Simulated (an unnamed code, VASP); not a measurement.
**One calculation of In3AgO4, two programs**

```xyz
8
Lattice="5.4128 0.0000 0.0000 0.0000 5.4128 0.0000 0.0000 0.0000 5.4128" Properties=species:S:1:pos:R:3 pbc="T T T"
In    2.7064    0.0000    0.0000
In    0.0000    2.7064    0.0000
In    0.0000    0.0000    2.7064
Ag    0.0000    0.0000    0.0000
O     1.3169    1.3169    1.3169
O     1.3169    4.0959    4.0959
O     4.0959    4.0959    1.3169
O     4.0959    1.3169    4.0959
```

Alike in both runs: functional PBE; k mesh 4 × 4 × 4; occupations gaussian, width 0.1 eV; no spin polarisation.

The unnamed code relaxed the structure, and its values are those at the end. VASP's run is a single point on that final structure, the one shown.

|  | VASP | unnamed code |
| --- | --- | --- |
| version | VASP 6.6.1 | unnamed code |
| potentials or method | VASP PAW PBE potentials, release 64 (In_d, Ag, O) | scalar-relativistic, plane waves, PAW |
| plane-wave cutoff (eV) | 520 | 420 |
| valence electrons in the cell | 74 | 82 |

VASP gave:

* gap on the k mesh at the Fermi level (eV): none
* pressure (GPa): 0.3
* rms of the force components (eV/Å): 0.007

Problem. Which values does the unnamed code return?

Solution. gap on the k mesh at the Fermi level (eV): none; pressure (GPa): 0.2; rms of the force components (eV/Å): 0.002.

A gap of «none» marks a metal or a gap that the smearing closes. VASP's potentials hold 74 valence electrons a cell and the unnamed code's 82, so a difference there can come from the potentials and not from the codes.

Run times:

- unnamed code: 51 s of wall time on 1 thread of an Arm Neoverse V1, started by `dft run input.yaml --threads 1 --pin off --max-ram 2560MiB --backend cpu --events-out ev --progress --plain --runs-dir out`.

Each time is that of a single run on a host shared with other jobs, which can slow it. The unnamed code's time covers its whole relaxation, of 6 steps. The unnamed code was a development build.
